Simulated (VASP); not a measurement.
Here is a VASP 6.6.1 calculation.

Contents of INCAR:

```
SYSTEM = Be
ALGO = Normal ; EDIFF = 1E-6
ENCUT = 600 ; GGA_COMPAT = .FALSE.
ISIF = 2 ; ISMEAR = 0
LASPH = .TRUE. ; LCHARG = .FALSE.
LREAL = .FALSE. ; LWAVE = .FALSE.
NBANDS = 9 ; NELM = 120
PREC = Accurate ; SIGMA = 0.05
```

Contents of KPOINTS:

```
k-points
0
G
  17 17 17
  0 0 0
```

File POSCAR:

```
Be
1.0
    0.0000000000      2.4007848856      2.4007848856
    2.4007848856      0.0000000000      2.4007848856
    2.4007848856      2.4007848856      0.0000000000
Be
2
Direct
    0.0000000000      0.0000000000      0.0000000000
    0.2500000000      0.2500000000      0.2500000000
```

Potentials or basis: VASP PAW LDA potentials, release 64 (Be).

The run is started by

```bash
$ cat potpaw_LDA.64/Be/POTCAR > POTCAR
$ mpirun -np 1 vasp_std > vasp.out
```

Estimate the band gap on the k mesh.

zero (bands 2 and 3 overlap by 6.40 eV).

Estimate the pressure.

0.9 GPa.

The LDA single point behind this (2 atoms in its input) needed 22 s of wall time on one MPI rank of Intel Xeon 8481C. The host was shared with other jobs.
